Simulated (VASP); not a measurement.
MgBe3:

```xyz
4
Lattice="0.0000 3.1350 3.1350 3.1350 0.0000 3.1350 3.1350 3.1350 0.0000" Properties=species:S:1:pos:R:3 pbc="T T T"
Mg    0.0000    0.0000    0.0000
Be    3.1350    3.1350    3.1350
Be    1.5675    1.5675    1.5675
Be    4.7025    4.7025    4.7025
```

```yaml
Program: VASP 6.6.1
Task: relaxation of cell and atoms
Functional: PBEsol
Potentials_or_basis: VASP PAW PBE potentials, release 64 (Mg, Be)
Cutoff: 600 eV
k_mesh: 5 × 5 × 5
Occupations: fermi-dirac, width 0.1 eV
Spin: no spin polarisation
```

At the start: pressure -15.5 GPa; volume 15.41 Å³/atom.

Q: How do energy, volume and symmetry change on relaxing?

A: Over 4 steps the energy falls by 290.9 meV/atom and the volume is 10.80 Å³/atom (-29.9 %); space group Fm-3m (No. 225, to 0.1 Å) before and after.

The path:
| step | energy change (eV) | largest force (eV/Å) | pressure (GPa) | volume (Å³) |
| --- | --- | --- | --- | --- |
| 1 | 0.0000 | 0.0000 | -15.53 | 61.62 |
| 2 | -0.9902 | 0.0000 | -8.52 | 49.24 |
| 3 | -1.1589 | 0.0000 | -1.72 | 44.27 |
| 4 | -1.1638 | 0.0000 | 0.28 | 43.21 |

Final structure:
```
Mg Be
1.0
     0.00000    2.78525    2.78525
     2.78525    0.00000    2.78525
     2.78525    2.78525    0.00000
Mg Be
1 3
Cartesian
  2.7853 5.5705 2.7853
  2.7853 2.7853 2.7853
  1.3926 1.3926 1.3926
  4.1779 4.1779 4.1779
```

Caveat: the volume moved by over 15 % at a fixed basis, so the end points are rough; the PAW data sets were made with another functional, which shifts forces and pressure a little.

The PBEsol cell relaxation behind this (4 atoms in its input) took 16 s (wall time) on one MPI rank of Intel Xeon Platinum 8488C (Sapphire Rapids). The command was `mpirun -np 1 vasp_std > vasp.out`. The host was shared, so the time is rough.
